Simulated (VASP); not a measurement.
Here is a VASP 6.6.1 calculation.

INCAR

```
PREC     = Accurate       # precision mode
ENCUT    = 410            # plane-wave cutoff, eV
EDIFF    = 1E-6           # SCF threshold, eV
ISMEAR   = -1             # smearing method
SIGMA    = 0.02           # smearing width, eV
LREAL    = Auto         
LASPH    = True           # aspherical terms in the spheres
NELM     = 120            # most SCF steps
ALGO     = Normal         # electronic algorithm
ISIF     = 2              # what is computed and relaxed
LWAVE    = False          # write WAVECAR
LCHARG   = False          # write CHGCAR
GGA      = PE             # functional
NBANDS   = 73             # bands
GGA_COMPAT= False        
NELMDL   = -8
```

KPOINTS

```
Automatic mesh
0
Gamma
  1 1 1
```

POSCAR

```
Si20GeH10
1.0
    7.6791800000      0.0000000000      0.0000000000
    0.0000000000      7.6791800000      0.0000000000
    0.0000000000      0.0000000000     19.2555000000
H Si Ge
10 20 1
Direct
    0.4093926695      0.0000000000      0.0519332139
    0.0906086327      0.0000000000      0.0519332139
    0.9093939718      0.0000000000      0.0519332139
    0.5906099349      0.0000000000      0.0519332139
    0.4093926695      0.5000013022      0.0519332139
    0.0906086327      0.5000013022      0.0519332139
    0.9093939718      0.5000013022      0.0519332139
    0.5906099349      0.5000013022      0.0519332139
    0.2698334978      0.8098130269      0.5137285451
    0.5078016142      1.0408793647      0.4893043546
    0.2500006511      0.0000000000      0.0968814105
    0.7500019533      0.0000000000      0.0968814105
    0.2500006511      0.5000013022      0.0968814105
    0.7500019533      0.5000013022      0.0968814105
    0.2514851846      0.2503001623      0.1653553530
    0.7514604424      0.2520711847      0.1663057308
    0.2505085178      0.7510176868      0.1701903352
    0.7500540422      0.7506009756      0.1699098959
    0.0047531117      0.2453256728      0.2335852094
    0.5001575689      0.2457684284      0.2313365013
   -0.0009115557      0.7638315549      0.2440082054
    0.5018765024      0.7646519550      0.2439926255
    0.0028388448      0.0143244461      0.3151099686
    0.4973317464      0.0166944908      0.3098543273
   -0.0016408002      0.4988423243      0.3066448547
    0.5019546358      0.4989725465      0.3067279479
    0.2599756745      0.0573238288      0.3750772507
    0.7466552418      0.0893975659      0.3606657838
    0.2512377624      0.4068533359      0.3602191582
    0.7506660867      0.3771235991      0.3533743606
    0.4218940043      0.8618498329      0.4628651554
```

Potentials or basis: VASP PAW PBE potentials, release 64 (H, Si, Ge_d).

Launch:

```console
$ cat potpaw_PBE.64/H/POTCAR potpaw_PBE.64/Si/POTCAR potpaw_PBE.64/Ge_d/POTCAR > POTCAR
$ mpirun -np 1 vasp_gam > vasp.out
```

(1) Predict the largest force.

Answers

(1) 1.260 eV/Å.

Caveat: the k points lie up to 0.82 Å⁻¹ apart.

Timing: the PBE single point behind this (31 atoms in its input) took 1.8 min (wall time) on one MPI rank of Intel Xeon 6975P-C (Granite Rapids). The host was shared, so the time is rough.
